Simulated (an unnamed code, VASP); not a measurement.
**Two plane-wave programs on NbAu3Se2**

INCAR

```
SYSTEM = NbAu3Se2
  ALGO = Normal
  EDIFF = 1E-6
  ENCUT = 520
  GGA = CA
  ISIF = 2
  ISMEAR = -1
  LASPH = .True.
  LCHARG = .False.
  LREAL = .False.
  LWAVE = .False.
  NBANDS = 70
  NELM = 60
  PREC = Accurate
  SIGMA = 0.1
```

The input KPOINTS:

```
k-points
0
Gamma
  6 6 3
  0 0 0
```

File POSCAR:

```
NbAu3Se2
1.0
    0.0000000000      4.0814550000      0.0000000000
    7.7318620000     -2.0407270000      0.0000000000
    3.5170330000      0.0000000000     -7.3570920000
Au Nb Se
6 2 4
Direct
    0.6884600000      0.3769200000      0.5598700000
    0.3115400000      0.6230800000      0.4401300000
    0.5946500000      0.1893000000      0.3512900000
    0.4053500000      0.8107000000      0.6487100000
    0.0560500000      0.1121000000      0.6016200000
    0.9439500000      0.8879000000      0.3983800000
    0.1354500000      0.2709000000      0.9526000000
    0.8645500000      0.7291000000      0.0474000000
    0.5151400000      0.0302800000      0.7871400000
    0.4848600000      0.9697200000      0.2128600000
    0.2038300000      0.4076600000      0.2938600000
    0.7961700000      0.5923400000      0.7061400000
```

Input for the unnamed code:

```yaml
crystal:
  lattice:
    - [0.0, 4.081455, 0.0]
    - [7.731862, -2.040727, 0.0]
    - [3.517033, 0.0, -7.357092]
  atoms:
    - { symbol: Au, position: [0.68846, 0.37692, 0.55987] }
    - { symbol: Au, position: [0.31154, 0.62308, 0.44013] }
    - { symbol: Nb, position: [0.13545, 0.2709, 0.9526] }
    - { symbol: Nb, position: [0.86455, 0.7291, 0.0474] }
    - { symbol: Au, position: [0.59465, 0.1893, 0.35129] }
    - { symbol: Au, position: [0.40535, 0.8107, 0.64871] }
    - { symbol: Se, position: [0.51514, 0.03028, 0.78714] }
    - { symbol: Se, position: [0.48486, 0.96972, 0.21286] }
    - { symbol: Se, position: [0.20383, 0.40766, 0.29386] }
    - { symbol: Se, position: [0.79617, 0.59234, 0.70614] }
    - { symbol: Au, position: [0.05605, 0.1121, 0.60162] }
    - { symbol: Au, position: [0.94395, 0.8879, 0.39838] }
  symmetry: { tolerance: 0.0003 }
kpoints:
  mp_grid: { grid: [6, 6, 3], shift: [0, 0, 0] }
  band_path:
    path:
      - [0.0, 0.0, 0.0]
      - [0.54279146, -0.27139573, 0.0]
      - [0.45720854, -0.72860427, 0.0]
      - [0.0, -0.5, 0.0]
      - [0.0, 0.0, 0.0]
      - [0.0, -0.5, -0.5]
      - [0.49220709, -0.74610354, -0.5]
      - [0.50779291, -0.25389646, -0.5]
      - [0.0, 0.0, -0.5]
      - [0.0, 0.0, 0.0]
      - [0.5, -0.5, -0.5]
    npoints: 7
magnetization:
  spin_polarized: false
scf:
  occupations: { method: fermi_dirac }
  lower_state_search: "off"
  max_iter: 200
hamiltonian:
  pseudopotentials: { kind: paw }
  xc: lda
basis:
  ecutwfc: 420
  fft_grid_basis: typed
output:
  forces: true
  stress: true
  eigenvalues: true
  populations: true
  elf: true
  write_potential: true
  volumetric_format: npy
  dos:
    e_range: [-12, 8]
    de: 0.05
    projected: { site_lists: { Au: [Au], Nb: [Nb], Se: [Se] } }
  write_density: true
checkpoint:
  read: saved_state
```

Alike in both runs: task single point; functional LDA; k mesh 6 × 6 × 3; no spin polarisation.

|  | VASP | unnamed code |
| --- | --- | --- |
| version | VASP 6.6.1 | unnamed code |
| potentials or method | VASP PAW LDA potentials, release 64 (Au, Nb_sv, Se) | PAW plane waves |
| plane-wave cutoff (eV) | 520 | 420 |
| occupations | fermi-dirac, width 0.1 eV | fermi-dirac |
| valence electrons in the cell | 116 | 204 |

VASP gave:

* pressure (GPa): 11.1
* rms of the force components (eV/Å): 1.655

**Question.** Which values does the unnamed code return?

**Answer.** Pressure (GPa): 10.6; rms of the force components (eV/Å): 1.632.

LDA's correlation is that of Perdew and Zunger in VASP and of Perdew and Wang (1992) in the unnamed code. VASP's potentials hold 116 valence electrons a cell and the unnamed code's 204, so a difference there can come from the potentials and not from the codes.

Spin-orbit coupling is off throughout.
